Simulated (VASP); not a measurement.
# NaAl5O2 (P6mm) in VASP: single point with PBE

Aim: the single point of NaAl5O2 with PBE.

All numbers are computed with VASP 6.6.1; they aren't measurements. Logs are shortened: lines on timing, memory, paths and dates and some standing lists are left out, and cuts for length are marked.

### Step 1. The cell of the first run

Symmetry: P6mm, No. 183, hexagonal system. The conventional cell has a = 5.071 Å, b = 5.071 Å, c = 7.964 Å, α = 90.00°, β = 90.00°, γ = 120.00°. Within 2.8 Å of Na (site symmetry 6mm) lie 1 O at 2.13 Å. Within 3.8 Å of Al (site symmetry 3m) lie 6 Al at 2.83 to 2.93 Å and 3 Na at 3.51 Å and 3 O at 3.79 Å. Al (site symmetry 2mm) has 6 Al at 2.54 to 2.83 Å and 4 O at 2.54 to 2.93 Å within 3.3 Å. Within 2.0 Å of O (site symmetry 6mm) lie 1 O at 1.49 Å. Within 2.0 Å of O (site symmetry 6mm) lie 1 O at 1.49 Å.

The cell was generated, and may not be a known phase.

### Step 2. Single point, PBE

File INCAR:

```
ALGO     = Normal         # electronic algorithm
EDIFF    = 1E-6           # SCF threshold, eV
ENCUT    = 600            # plane-wave cutoff, eV
GGA      = PE             # functional
GGA_COMPAT= F            
ISIF     = 2              # what is computed and relaxed
ISMEAR   = 0              # smearing method
LASPH    = T              # aspherical terms in the spheres
LCHARG   = T              # write CHGCAR
LELF     = T              # ELF
LREAL    = F              # projectors in reciprocal space
LVHAR    = T            
LWAVE    = F              # write WAVECAR
NBANDS   = 27             # bands
NELM     = 120            # most SCF steps
PREC     = Accurate       # precision mode
SIGMA    = 0.2            # smearing width, eV
```

File KPOINTS:

```
k-points
0
Gamma
  4 4 3
```

File POSCAR:

```
NaAl5O2
1.0
    5.0713029475     -0.0000000030      0.0000000000
   -2.5356514712      4.3918771843      0.0000000000
    0.0000000000      0.0000000000      7.9640597394
Na Al O
1 5 2
Direct
    0.0000000000      0.0000000000      0.7705314921
    0.3333333333      0.6666666667      0.5278542823
    0.6666666667      0.3333333333      0.5278542823
    0.5000000000      0.0000000000      0.2231885880
    0.0000000000      0.5000000000      0.2231885880
    0.5000000000      0.5000000000      0.2231885880
    0.0000000000      0.0000000000      0.2252445793
    0.0000000000      0.0000000000      0.0377781902
```

Potentials or basis: VASP PAW PBE potentials, release 64 (Na_pv, Al, O).

Started as:

```bash
> cat potpaw_PBE.64/Na_pv/POTCAR potpaw_PBE.64/Al/POTCAR potpaw_PBE.64/O/POTCAR > POTCAR
> mpirun -np 1 vasp_std > vasp.out
```

OUTCAR:

```text
EDIFF = 1E-6
   ENCUT = 600
   GGA = PE
   ISIF = 2
   ISMEAR = 0
   LASPH = T
   LREAL = F
   NELM = 120
   PREC = Accurate

 ion  position               nearest neighbor table
   1  0.000  0.000  0.771-   8 2.13
   2  0.333  0.667  0.528-   5 2.83   4 2.83   6 2.83   3 2.93   3 2.93   3 2.93
   3  0.667  0.333  0.528-   5 2.83   4 2.83   6 2.83   2 2.93   2 2.93   2 2.93
   4  0.500  0.000  0.223-   5 2.54   5 2.54   6 2.54   6 2.54   7 2.54   7 2.54   2 2.83   3 2.83

   5  0.000  0.500  0.223-   4 2.54   4 2.54   6 2.54   6 2.54   7 2.54   7 2.54   2 2.83   3 2.83

   6  0.500  0.500  0.223-   5 2.54   5 2.54   4 2.54   4 2.54   7 2.54   7 2.54   2 2.83   3 2.83

   7  0.000  0.000  0.225-   8 1.49   6 2.54   6 2.54   4 2.54   4 2.54   5 2.54   5 2.54
   8  0.000  0.000  0.038-   7 1.49   1 2.13

  LATTYP: Found a hexagonal cell.
 ALAT       =     5.0713029475
 C/A-ratio  =     1.5704168774

  Lattice vectors:

 A1 = (   5.0713029475,  -0.0000000030,   0.0000000000)
 A2 = (  -2.5356514712,   4.3918771843,   0.0000000000)
 A3 = (   0.0000000000,   0.0000000000,   7.9640597394)

Analysis of symmetry for initial positions (statically):
=====================================================================
 Subroutine PRICEL returns:
 Original cell was already a primitive cell.

 Routine SETGRP: Setting up the symmetry group for a
 hexagonal supercell.

 Subroutine GETGRP returns: Found 12 space group operations
 (whereof 12 operations were pure point group operations)
 out of a pool of 24 trial point group operations.

The static configuration has the point symmetry C_6v.

Analysis of symmetry for dynamics (positions and initial velocities):
=====================================================================
 Subroutine PRICEL returns:
 Original cell was already a primitive cell.

 Routine SETGRP: Setting up the symmetry group for a
 hexagonal supercell.

 Subroutine GETGRP returns: Found 12 space group operations
 (whereof 12 operations were pure point group operations)
 out of a pool of 24 trial point group operations.

The dynamic configuration has the point symmetry C_6v.

 Subroutine INISYM returns: Found 12 space group operations
 (whereof 12 operations are pure point group operations),
 and found     1 'primitive' translations

----------------------------------------------------------------------------------------

                                     Primitive cell

  volume of cell :     177.3798

  direct lattice vectors                    reciprocal lattice vectors
     5.071302948 -0.000000003  0.000000000     0.197187983  0.113846535  0.000000000
    -2.535651471  4.391877184  0.000000000     0.000000000  0.227693070  0.000000000
     0.000000000  0.000000000  7.964059739     0.000000000  0.000000000  0.125564101

  length of vectors
     5.071302948  5.071302948  7.964059739     0.227693070  0.227693070  0.125564101

  position of ions in fractional coordinates (direct lattice)
     0.000000000  0.000000000  0.770531492
     0.333333333  0.666666667  0.527854282
     0.666666667  0.333333333  0.527854282
     0.500000000  1.000000000  0.223188588
     1.000000000  0.500000000  0.223188588
     0.500000000  0.500000000  0.223188588
     0.000000000  0.000000000  0.225244579
     0.000000000  0.000000000  0.037778190

  ion indices of the primitive-cell ions
   primitive index   ion index
                 1           1
                 2           2
                 3           3
                 4           4
                 5           5
                 6           6
                 7           7
                 8           8

----------------------------------------------------------------------------------------

 KPOINTS: k-points

Automatic generation of k-mesh.
 Grid dimensions read from file:
 generate k-points for:    4    4    3

 Generating k-lattice:

  Cartesian coordinates                     Fractional coordinates (reciprocal lattice)
     0.049296996  0.028461634  0.000000000     0.250000000 -0.000000000  0.000000000
     0.000000000  0.056923268  0.000000000    -0.000000000  0.250000000  0.000000000
     0.000000000  0.000000000  0.041854700     0.000000000  0.000000000  0.333333333

  Length of vectors
     0.056923268  0.056923268  0.041854700

  Shift w.r.t. Gamma in fractional coordinates (k-lattice)
     0.000000000  0.000000000  0.000000000

 Subroutine IBZKPT returns following result:
 ===========================================

 Found      8 irreducible k-points:

 Following reciprocal coordinates:
            Coordinates               Weight
  0.000000  0.000000  0.000000      1.000000
  0.250000  0.000000  0.000000      6.000000
  0.500000  0.000000  0.000000      3.000000
  0.250000  0.250000  0.000000      6.000000
  0.000000  0.000000  0.333333      2.000000
  0.250000  0.000000  0.333333     12.000000
  0.500000  0.000000  0.333333      6.000000
  0.250000  0.250000  0.333333     12.000000
   k-points           NKPTS =      8   k-points in BZ     NKDIM =      8   number of bands    NBANDS=     27
   number of dos      NEDOS =    301   number of ions     NIONS =      8
   total plane-waves  NPLWV = 112896
   dimension x,y,z NGX =    42 NGY =   42 NGZ =   64
   dimension x,y,z NGXF=    84 NGYF=   84 NGZF=  128
   ions per type =               1   5   2
   NGX,Y,Z   is equivalent  to a cutoff of  13.77, 13.77, 13.36 a.u.
   NGXF,Y,Z  is equivalent  to a cutoff of  27.54, 27.54, 26.72 a.u.
 SYSTEM =  unknown system
   PREC   = accura    normal or accurate (medium, high low for compatibility)
   ISTART =      0    job   : 0-new  1-cont  2-samecut
   ICHARG =      2    charge: 1-file 2-atom 10-const
   ISPIN  =      1    spin polarized calculation?
   LNONCOLLINEAR =      F non collinear calculations
   LSORBIT =      F    spin-orbit coupling
   LASPH  =      T    aspherical Exc in radial PAW
   ENCUT  =  600.0 eV  44.10 Ry    6.64 a.u.  10.13 10.13 15.91*2*pi/ulx,y,z
   NELM   =    120;   NELMIN=  2; NELMDL= -5     # of ELM steps
   EDIFF  = 0.1E-05   stopping-criterion for ELM
   LREAL  =      F    real-space projection
   EDIFFG = 0.1E-04   stopping-criterion for IOM
   NSW    =      0    number of steps for IOM
   IBRION =     -1    ionic relax: 0-MD 1-quasi-New 2-CG
   NFREE  =      0    steps in history (QN), initial steepest desc. (CG)
   ISIF   =      2    stress and relaxation
   ISYM   =      2    0-nonsym 1-usesym 2-fastsym
   POTIM  = 0.5000    time-step for ionic-motion
   TEBEG  =    0.0;   TEEND  =   0.0 temperature during run
   PSTRESS=    0.0 pullay stress
   NELECT =      34.0000    total number of electrons
   NUPDOWN=      -1.0000    fix difference up-down
   EMIN   =  10.00;   EMAX   =-10.00  energy-range for DOS
   EFERMI =   0.00;   METHOD = LEGACY
   ISMEAR =     0;   SIGMA  =   0.20  broadening in eV -4-tet -1-fermi 0-gaus
   EFERMI_NEDOS =   21; number of points for ismear=-14 and -15
   IALGO  =     38    algorithm
   IMIX   =      4    mixing-type and parameters
     AMIX     =   0.40;   BMIX     =  1.00
     AMIX_MAG =   1.60;   BMIX_MAG =  1.00
  volume/ion in A,a.u.               =      22.17       149.63
  Fermi-wavevector in a.u.,A,eV,Ry     =   0.943915  1.783741 12.122467  0.890976
  Thomas-Fermi vector in A             =   2.071669
   LORBIT       =      0    0 simple, 1 ext, 2 COOP (PROOUT), +10 PAW based schemes
   GGA     = PE    functional components
   LHFCALC =     F    Hartree Fock is set to
   AEXX    =    0.0000 exact exchange contribution
   IVDW    =     0    specifies the selected vdW correction
   LEPSILON=     F    determine dielectric tensor
   LRPA    =     F    only Hartree local field effects (RPA)
 non-spin polarized calculation
 Gauss-broadening in eV      SIGMA  =   0.20
  energy-cutoff  :      600.00
  volume of cell :      177.38
 maximum number of plane-waves:      5936
 NGX is ok and might be reduce to    42

 number of electron      33.9999987 magnetization

 Free energy of the ion-electron system (eV)
  ---------------------------------------------------
  ext. energy  EPLUGINS =         0.00000000
  ---------------------------------------------------
  free energy    TOTEN  =       -28.27872227 eV

  energy without entropy =      -28.24687347  energy(sigma->0) =      -28.26279787

 E-fermi :   3.1082     XC(G=0):  -8.0791

 val. band max:        2.9223825388   @ k =   0.2500   0.0000   0.0000
 cond. band min:       3.2141715307   @ k =   0.5000   0.0000   0.3333
 fundamental gap:      0.2917889919
 Fermi energy:         3.1081890705

 k-point     1 :       0.0000    0.0000    0.0000
  band No.  band energies     occupation
      1     -21.1343      2.00000
      2     -21.1343      2.00000
      3     -21.1271      2.00000
      4     -18.8750      2.00000
      5     -12.4631      2.00000
      6      -5.9250      2.00000
[... 19 lines left out ...]
     26       6.7113      0.00000
     27       7.2364      0.00000

 k-point     2 :       0.2500    0.0000    0.0000
  band No.  band energies     occupation
      1     -21.1347      2.00000
      2     -21.1344      2.00000
      3     -21.1270      2.00000
      4     -18.8686      2.00000
      5     -12.4545      2.00000
      6      -5.8451      2.00000
[... 19 lines left out ...]
     26       6.9703      0.00000
     27       7.5621      0.00000

 k-point     3 :       0.5000    0.0000    0.0000
  band No.  band energies     occupation
      1     -21.1351      2.00000
      2     -21.1345      2.00000
      3     -21.1269      2.00000
      4     -18.8621      2.00000
      5     -12.4459      2.00000
      6      -5.7090      2.00000
[... 114 lines left out ...]
      1     -21.1351      2.00000
      2     -21.1345      2.00000
      3     -21.1270      2.00000
      4     -18.8619      2.00000
      5     -12.4467      2.00000
      6      -5.7040      2.00000
[... 19 lines left out ...]
     26       7.1702      0.00000
     27       8.3281      0.00000

 k-point     8 :       0.2500    0.2500    0.3333
  band No.  band energies     occupation
      1     -21.1349      2.00000
      2     -21.1346      2.00000
      3     -21.1270      2.00000
      4     -18.8619      2.00000
      5     -12.4468      2.00000
      6      -5.5748      2.00000
[... 19 lines left out ...]
     26       7.3425      0.00000
     27       7.7749      0.00000

------------------------ aborting loop because EDIFF is reached ----------------------------------------

  FORCE on cell =-STRESS in cart. coord.  units (eV):
  Direction    XX          YY          ZZ          XY          YZ          ZX
  --------------------------------------------------------------------------------------
  -------------------------------------------------------------------------------------
  Total       -0.0477352     -0.0477352      0.4706619      0.0000000     -0.0000000     -0.0000000
  in kB       -0.4311667     -0.4311667      4.2512376      0.0000000     -0.0000000     -0.0000000
  external PRESSURE =       1.1296347 kB  Pullay stress =       0.0000000 kB

 VOLUME and BASIS-vectors are now :
 -----------------------------------------------------------------------------
  energy-cutoff  :      600.00
  volume of cell :      177.38
      direct lattice vectors                 reciprocal lattice vectors
     5.071302948 -0.000000003  0.000000000     0.197187983  0.113846535  0.000000000
    -2.535651471  4.391877184  0.000000000     0.000000000  0.227693070  0.000000000
     0.000000000  0.000000000  7.964059739     0.000000000  0.000000000  0.125564101

 POSITION                                       TOTAL-FORCE (eV/Angst)
 -----------------------------------------------------------------------------------
      0.00000      0.00000      6.13656         0.000000      0.000000     -0.014209
      0.00000      2.92792      4.20386        -0.000000      0.000000      0.023416
      2.53565      1.46396      4.20386        -0.000000      0.000000      0.023416
      2.53565     -0.00000      1.77749        -0.000000      0.000000     -0.017617
     -1.26783      2.19594      1.77749        -0.000000      0.000000     -0.017617
      1.26783      2.19594      1.77749        -0.000000      0.000000     -0.017617
      0.00000      0.00000      1.79386         0.000000      0.000000      0.170253
      0.00000      0.00000      0.30087         0.000000     -0.000000     -0.150024
 -----------------------------------------------------------------------------------
    total drift:                                0.000000      0.000000      0.000418

  FREE ENERGIE OF THE ION-ELECTRON SYSTEM (eV)
  ---------------------------------------------------
  free  energy   TOTEN  =       -28.2787222695 eV

  energy  without entropy=      -28.2468734685  energy(sigma->0) =      -28.26279787
```

Run time: 66 s. Hardware: 1 thread of Intel Xeon (Emerald Rapids), shared host; peak memory 0.34 GiB.

What came out:

```
Free energy            : -28.2787 eV
Pressure               : 0.1 GPa
Largest force          : 0.170 eV/Å
Band gap on the k mesh : zero (bands 17 and 18 overlap by 0.51 eV)
```

Forces in eV/Å, atoms in the order of the input:
```
Na   0.000  0.000 -0.014
Al   0.000  0.000  0.023
Al   0.000  0.000  0.023
Al   0.000  0.000 -0.018
Al   0.000  0.000 -0.018
Al   0.000  0.000 -0.018
O    0.000  0.000  0.170
O    0.000  0.000 -0.150
```

Stress tensor (GPa, compression positive):
```
-0.04  0.00  0.00
 0.00 -0.04  0.00
 0.00  0.00  0.43
```

The gap in the log of VASP goes by the Fermi energy; the results here count the filled bands.